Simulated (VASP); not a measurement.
# Sc3AlN4: single point with PBE

Crystal: Sc3AlN4.

```xyz
8
Lattice="4.7691 0.0000 0.0000 0.0000 4.7691 0.0000 0.0000 0.0000 4.7691" Properties=species:S:1:pos:R:3 pbc="T T T"
Sc    2.3846    2.3846    0.0000
Sc    2.3846    0.0000    2.3846
Sc    0.0000    2.3846    2.3846
Al    0.0000    0.0000    0.0000
N     3.6386    3.6386    1.1306
N     3.6386    1.1306    3.6386
N     1.1306    3.6386    3.6386
N     1.1306    1.1306    1.1306
```

```yaml
Program: VASP 6.6.1
Task: single point
Functional: PBE
Potentials_or_basis: VASP PAW PBE potentials, release 64 (Sc_sv, Al, N)
Cutoff: 520 eV
k_mesh: 6 × 6 × 6
Occupations: gaussian, width 0.01 eV
Spin: no spin polarisation
Dipole_correction: no
Further_INCAR_settings: ALGO = Normal; EDIFF = 1e-07; NBANDS = 38
```

* Pressure: 0.5 GPa
* Largest force: 0.065 eV/Å
* Band gap on the k mesh: 2.45 eV

Forces in eV/Å, atoms in the order of the input:
```
Sc   0.000  0.000  0.000
Sc   0.000  0.000  0.000
Sc   0.000  0.000  0.000
Al   0.000  0.000  0.000
N    0.037  0.037 -0.037
N    0.037 -0.037  0.037
N   -0.037  0.037  0.037
N   -0.037 -0.037 -0.037
```

Levels at points of the mesh, in eV from the valence-band top:
```
           k point  band 26  band 27  band 28  band 29  band 30  band 31
(0.00, 0.00, 0.00)     0.00     0.00     0.00     2.45     2.78     2.78
(0.50, 0.00, 0.00)    -0.59    -0.34    -0.34     2.69     2.69     3.33
(0.50, 0.50, 0.00)    -0.74    -0.74    -0.55     3.89     3.89     3.98
(0.50, 0.50, 0.50)    -0.81    -0.81    -0.81     3.86     4.84     4.84
```

It took 75 s on 1 thread of Intel Xeon 8481C, with other jobs on the host, peak memory 0.24 GiB.

A k mesh can miss the band edges.
